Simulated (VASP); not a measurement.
# Si31C32 (a cell with a defect) in VASP: a series of runs, part 2 of 2

VASP 6.6.1.

## (3) Single point, PBEsol, collinear spin

File INCAR:

```
PREC = Accurate
ENCUT = 520
EDIFF = 1E-6
ISMEAR = -1
SIGMA = 0.05
LREAL = Auto
LASPH = T
NELM = 200
ALGO = Normal
ISIF = 2
LWAVE = F
LCHARG = T
ISPIN = 2
MAGMOM = 0 0 0 0 0 0 0 0 0 0 0 0 0 0 0 0 0 0 0 0 0 0 0 0 0 0 0 0 0 0 0 0 0 0 0 0 0 0 0.25 0 0.25 0 0 0 0 0 0 0 0 0.25 0 0 0 0 0 0 0 0 0 0.25 0 0 0
LORBIT = 11
GGA = PS
LELF = T
LVHAR = T
NELECT = 251.0
ISYM = -1
NBANDS = 167
GGA_COMPAT = F
```

File KPOINTS:

```
explicit points
1
Reciprocal
  0.25000000   0.25000000   0.25000000 1
```

File POSCAR:

```
Si31C32
1.0
    8.7137060000      0.0000000000      0.0000000000
    0.0000000000      8.7137060000      0.0000000000
    0.0000000000      0.0000000000      8.7137060000
Si C
31 32
Direct
    0.0001700000      0.9998100000      0.0003690000
    0.9997170000      0.9993430000      0.5019140000
    0.9997200000      0.5013390000      0.9999060000
    0.9999640000      0.4997280000      0.5002910000
    0.5017150000      0.9993310000      0.9999030000
    0.5000970000      0.9995960000      0.5002910000
    0.5000980000      0.4997260000      0.0001550000
    0.2499580000      0.2495940000      0.0001090000
    0.2488920000      0.2485250000      0.4973480000
    0.2497680000      0.7495950000      0.0003180000
    0.2504060000      0.7498000000      0.5044960000
    0.7499800000      0.2493840000      0.0003110000
    0.7501720000      0.2500430000      0.5045030000
    0.7505670000      0.7502010000      0.9993950000
    0.7505350000      0.7501580000      0.4993620000
    0.2499570000      0.9995380000      0.2501600000
    0.2497610000      0.9997650000      0.7501700000
    0.2488930000      0.4967860000      0.2490890000
    0.2504130000      0.5039200000      0.7503490000
    0.7499680000      0.9997580000      0.2499520000
    0.7505770000      0.9988390000      0.7507560000
    0.7501740000      0.5039370000      0.2506070000
    0.7505280000      0.4988170000      0.7507270000
    0.9999090000      0.2495880000      0.2501630000
    0.0001390000      0.2493980000      0.7501570000
    0.0001350000      0.7496060000      0.2499480000
    0.9992040000      0.7502000000      0.7507720000
    0.4971590000      0.2485080000      0.2490670000
    0.5042910000      0.2500580000      0.7503630000
    0.5042910000      0.7497850000      0.2506250000
    0.4991740000      0.7501500000      0.7507000000
    0.1251990000      0.1248310000      0.1254040000
    0.1245810000      0.1242060000      0.6259520000
    0.1245780000      0.6253820000      0.1247640000
    0.1243690000      0.6254010000      0.6259690000
    0.6257620000      0.1241930000      0.1247480000
    0.6257660000      0.1240180000      0.6259670000
    0.6257700000      0.6253980000      0.1245830000
    0.6383470000      0.6379730000      0.6385190000
    0.3749540000      0.3745810000      0.1244940000
    0.3614500000      0.3610830000      0.6380250000
    0.3743400000      0.8753230000      0.1249150000
    0.3754220000      0.8756900000      0.6260920000
    0.8757040000      0.3739560000      0.1249050000
    0.8760480000      0.3750640000      0.6260930000
    0.8753670000      0.8750030000      0.1253370000
    0.8759220000      0.8755420000      0.6258400000
    0.3749510000      0.1239220000      0.3751390000
    0.3743430000      0.1243510000      0.8759050000
    0.3614390000      0.6374700000      0.3616610000
    0.3754320000      0.6255280000      0.8762360000
    0.8756990000      0.1243410000      0.3745430000
    0.8753820000      0.1247730000      0.8755520000
    0.8760610000      0.6255320000      0.3756080000
    0.8759160000      0.6252710000      0.8761180000
    0.1242850000      0.3745760000      0.3751380000
    0.1247220000      0.3739750000      0.8758930000
    0.1247120000      0.8753350000      0.3745480000
    0.1251420000      0.8750030000      0.8755740000
    0.6379000000      0.3610400000      0.3616070000
    0.6259040000      0.3750600000      0.8762520000
    0.6259000000      0.8756790000      0.3756180000
    0.6256450000      0.8755390000      0.8760910000
```

Potentials or basis: VASP PAW PBE potentials, release 64 (Si, C).

Run with:

```bash
cat potpaw_PBE.64/Si/POTCAR potpaw_PBE.64/C/POTCAR > POTCAR
mpirun -np 1 vasp_std > vasp.out
```

Wall time 6.5 min (1 thread of Intel Xeon Platinum 8488C (Sapphire Rapids), shared host); peak memory 0.96 GiB.

Results (log left out):

```
Free energy                                           : -503.6843 eV
Largest force                                         : 0.013 eV/Å
Net moment                                            : 1.00 μB per cell
Site moments                                          : Si -0.00, +0.01, +0.00, -0.01 (each value once); C -0.00, +0.00, +0.35, +0.01, +0.03 (each value once) μB
Valence electrons inside the program's atomic spheres : Si 1.68, 1.69 (each value once); C 2.53, 2.54, 2.46, 2.41, 2.51 (each value once)
```

Forces in eV/Å, atoms in the order of the input:
```
Si   0.000 -0.001  0.000
Si   0.000  0.001 -0.006
Si  -0.001 -0.005  0.000
Si  -0.001  0.001 -0.001
Si  -0.005  0.001 -0.001
Si   0.001  0.000 -0.001
Si   0.001  0.001  0.001
Si   0.002  0.000  0.000
Si  -0.001 -0.001 -0.003
Si   0.001 -0.001 -0.001
Si   0.002 -0.002 -0.001
Si  -0.002  0.000  0.000
Si  -0.001  0.000 -0.003
Si   0.001  0.000  0.003
Si   0.004  0.003 -0.005
Si   0.002  0.001  0.001
Si   0.002  0.000  0.000
Si  -0.001 -0.003  0.000
Si   0.002  0.000  0.000
Si  -0.001  0.000  0.002
Si   0.000  0.000  0.001
Si   0.000 -0.003  0.000
Si   0.003 -0.007  0.003
Si   0.000  0.000  0.000
Si  -0.001  0.000  0.000
Si  -0.001 -0.002  0.002
Si   0.001  0.000  0.003
Si   0.000  0.000  0.000
Si   0.000  0.000 -0.001
Si   0.000 -0.001  0.000
Si  -0.006  0.004  0.006
C    0.005  0.002  0.003
C    0.003  0.000  0.002
C    0.002  0.004  0.001
C    0.003  0.002  0.003
C    0.003  0.000  0.004
C    0.003 -0.001  0.002
C    0.002  0.003  0.003
C   -0.004 -0.005 -0.005
C   -0.006 -0.007  0.000
C    0.001  0.002  0.002
C    0.000 -0.002  0.003
C   -0.002 -0.001  0.005
C    0.000  0.002  0.003
C    0.002 -0.001  0.007
C   -0.002 -0.005  0.004
C   -0.004 -0.006  0.004
C   -0.007  0.004 -0.007
C   -0.004  0.005 -0.006
C    0.003  0.001  0.000
C   -0.005  0.007 -0.002
C   -0.006  0.005 -0.002
C   -0.006  0.005 -0.002
C   -0.002  0.008 -0.003
C   -0.009  0.007 -0.007
C    0.004 -0.004 -0.004
C    0.002  0.000  0.000
C    0.003 -0.004 -0.003
C    0.003 -0.005 -0.001
C   -0.003  0.003  0.002
C    0.006 -0.001 -0.001
C    0.005  0.000  0.000
C    0.007 -0.008 -0.005
```

Levels at points of the mesh, in eV from the Fermi level:
Spin up:
```csv
k point,band 124,band 125,band 126,band 127,band 128,band 129
"(0.25, 0.25, 0.25)",-0.55,-0.55,-0.31,0.37,0.37,2.11
```
Spin down:
| k point | band 123 | band 124 | band 125 | band 126 | band 127 | band 128 |
| --- | --- | --- | --- | --- | --- | --- |
| (0.25, 0.25, 0.25) | -0.82 | -0.52 | -0.52 | 0.40 | 0.40 | 0.80 |

Caveat: the cell carries a net charge on a neutralising background, which shifts energy and pressure; the cell is charged against a uniform background, so pressure and absolute levels hang on convention; the PAW data sets were made with another functional, which shifts forces and pressure a little.
